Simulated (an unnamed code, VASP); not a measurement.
# One calculation of MgZn3Te4, two programs

```
CELL_PARAMETERS angstrom
6.26457 0.00000 0.00000
0.00000 6.26457 0.00000
0.00000 0.00000 6.26457
ATOMIC_POSITIONS crystal
Mg 0.00000 0.00000 0.00000
Zn 0.00000 0.50000 0.50000
Zn 0.50000 0.00000 0.50000
Zn 0.50000 0.50000 0.00000
Te 0.25674 0.25674 0.74326
Te 0.25674 0.74326 0.25674
Te 0.74326 0.25674 0.25674
Te 0.74326 0.74326 0.74326
```

Alike in both runs: functional PBE; k mesh 6 × 6 × 6; no spin polarisation.

The unnamed code relaxed the structure, and its values are those at the end. VASP's run is a single point on that final structure, the one shown.

|  | VASP | unnamed code |
| --- | --- | --- |
| version | VASP 6.6.1 | unnamed code |
| potentials or method | VASP PAW PBE potentials, release 64 (Mg, Zn, Te) | scalar-relativistic, plane waves, PAW |
| plane-wave cutoff (eV) | 600 | 420 |
| occupations | gaussian, width 0.01 eV | fixed |
| valence electrons in the cell | 62 | 110 |

VASP gave:

| Property | Result |
| --- | --- |
| gap on the k mesh at the Fermi level (eV) | 1.24 |
| least direct gap on the mesh (eV) | 1.24 |
| pressure (GPa) | 0.0 |
| rms of the force components (eV/Å) | 0.003 |

Question: Estimate the unnamed code's values.

Answer: gap on the k mesh at the Fermi level (eV): 1.24; least direct gap on the mesh (eV): 1.24; pressure (GPa): 0.0; rms of the force components (eV/Å): 0.001.

VASP's potentials hold 62 valence electrons a cell and the unnamed code's 110, so a difference there can come from the potentials and not from the codes.

Neither program's run includes spin-orbit coupling.

Run times:

|  | unnamed code | VASP |
| --- | --- | --- |
| wall time | 19 s | not given |
| run on | 4 threads | 1 core |
| processor | Arm Neoverse V2 | virtual AMD Turin |
| launch command | `dft run input.yaml --threads 4 --pin off --max-ram 8192MiB --backend cpu --events-out ev --progress --plain --runs-dir out` | `mpirun -np 1 vasp_std > vasp.out` |

Each time is that of a single run on a host shared with other jobs, which can slow it. The unnamed code's time covers its whole relaxation, of 2 steps. The unnamed code was a development build.
